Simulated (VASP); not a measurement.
Wanted: the native input for a VASP 6.6.1 run.

- Task: relaxation of shape and atoms at fixed volume
- Functional: LDA
- Potentials or basis: VASP PAW LDA potentials, release 64 (Ba_sv, Ti_sv, O)
- Cutoff: 600 eV
- k mesh: 8 × 8 × 8
- Occupations: gaussian, width 0.02 eV
- Spin: no spin polarisation
- Dipole correction: no
- Further INCAR settings: ALGO = Normal; EDIFF = 1e-07; IBRION = 2; EDIFFG = -0.01; NSW = 50; ISIF = 4

The structure of BaTiO3 lies in POSCAR:

```
BaTiO3
1.0
    3.8873246803      0.0000000000      0.0000000000
    0.0000000000      3.8873246803      0.0000000000
    0.0000000000      0.0000000000      3.9346521551
Ba Ti O
1 1 3
Direct
    0.5000000000      0.5000000000      0.5795400253
    0.0000000000      0.0000000000      0.0917368391
    0.0000000000      0.5000000000      0.0651316489
    0.5000000000      0.0000000000      0.0651316489
    0.0000000000      0.0000000000      0.5584568279
```

These files were run (other wordings do the same):

INCAR

```
PREC = Accurate
ENCUT = 600
EDIFF = 1E-7
ISMEAR = 0
SIGMA = 0.02
LREAL = F
LASPH = T
NELM = 120
ALGO = Normal
ISIF = 4
LWAVE = F
LCHARG = F
GGA = CA
IBRION = 2
NSW = 50
EDIFFG = -0.01
GGA_COMPAT = F
NELMIN = 4
```

KPOINTS

```
regular mesh
0
Gamma
  8 8 8
```

Potentials or basis: VASP PAW LDA potentials, release 64 (Ba_sv, Ti_sv, O).

The run is started by

```console
$ cat potpaw_LDA.64/Ba_sv/POTCAR potpaw_LDA.64/Ti_sv/POTCAR potpaw_LDA.64/O/POTCAR > POTCAR
$ mpirun -np 1 vasp_std > vasp.out
```

It gave:

```yaml
Energy_gained_by_relaxing: 2.3 meV/atom
Ionic_steps: 12
Pressure_after_relaxing: 7.6 GPa
Largest_force_after_relaxing: 0.006 eV/Å
Band_gap_on_the_k_mesh: 1.80 eV (least direct gap 1.86 eV)
```

Caveat: spin-orbit coupling is left out, which moves the levels of the heavy elements.

Wall time 15 min on 1 thread of Oxide Virtual Turin-like Processor (shared host), peak memory 0.23 GiB.
